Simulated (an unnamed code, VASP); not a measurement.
# Two plane-wave programs on AlC

```
CELL_PARAMETERS angstrom
2.69616 0.00000 0.00000
0.00000 2.69616 0.00000
0.00000 0.00000 2.69616
ATOMIC_POSITIONS crystal
Al 0.50000 0.50000 0.50000
C 0.00000 0.00000 0.00000
```

Alike in both runs: functional PBE; k mesh 20 × 20 × 20; occupations gaussian, width 0.1 eV; no spin polarisation.

The unnamed code relaxed the structure, and its values are those at the end. VASP's run is a single point on that final structure, the one shown.

|  | VASP | unnamed code |
| --- | --- | --- |
| version | VASP 6.6.1 | unnamed code |
| potentials or method | VASP PAW PBE potentials, release 64 (Al, C) | scalar-relativistic, plane waves, PAW |
| plane-wave cutoff (eV) | 520 | 420 |
| valence electrons in the cell | 7 | 7 |

|  | VASP | unnamed code | unnamed code less VASP |
| --- | --- | --- | --- |
| gap on the k mesh at the Fermi level (eV) | none | none | - |
| pressure (GPa) | 0.0 | 0.0 | 0.00 |

A gap of «none» marks a metal or a gap that the smearing closes. The functional is the same, so the differences come from potentials, cutoffs and numerics.

Cost of the runs:

|  | unnamed code | VASP |
| --- | --- | --- |
| wall time | 52 s | not given |
| run on | 1 thread | 1 core |
| processor | Intel Xeon at 2.5 GHz (Skylake/Cascade Lake) | Intel Xeon 8259CL |
| launch command | `dft run input.yaml --threads 1 --pin off --max-ram 2560MiB --backend cpu --events-out ev --progress --plain --runs-dir out` | `mpirun -np 1 vasp_std > vasp.out` |

Each run was timed once on a shared host, so it is rough. The unnamed code's time covers its whole relaxation, of 4 steps. The unnamed code was a development build. These times show the scale of the cost.
